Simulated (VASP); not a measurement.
MgSe, 4 atoms in the cell. Symmetry: P6_3mc, No. 186, hexagonal system. The conventional cell has a = 4.249 Å, b = 4.249 Å, c = 6.862 Å, α = 90.00°, β = 90.00°, γ = 120.00°. Within 3.4 Å of Mg (site symmetry 3m) lie 4 Se at 2.59 to 2.60 Å. Se (site symmetry 3m) has 4 Mg at 2.59 to 2.60 Å within 3.4 Å.  This cell differs from its parent crystal: volume scaled by 1.02.

- Program: VASP 6.6.1
- Task: single point
- Functional: PBE
- Potentials or basis: VASP PAW PBE potentials, release 64 (Mg, Se)
- Cutoff: 600 eV
- k mesh: 7 × 7 × 4
- Occupations: fermi-dirac, width 0.01 eV
- Spin: no spin polarisation
- Dipole correction: no
- Further INCAR settings: ALGO = Normal; EDIFF = 1e-06; NBANDS = 16

Potentials or basis: VASP PAW PBE potentials, release 64 (Mg, Se).

Command:

```bash
$ cat potpaw_PBE.64/Mg/POTCAR potpaw_PBE.64/Se/POTCAR > POTCAR
$ mpirun -np 1 vasp_std > vasp.out
```

Hardware: 1 thread of AMD EPYC 7R43 64-Core Processor (Zen 3) (shared host).

Q: Estimate the wall time of this run.

A: It took 65 s on 1 thread of AMD EPYC 7R43 64-Core Processor (Zen 3), with other jobs on the host, peak memory 0.21 GiB. Counts: scf iterations 13, k points 24.
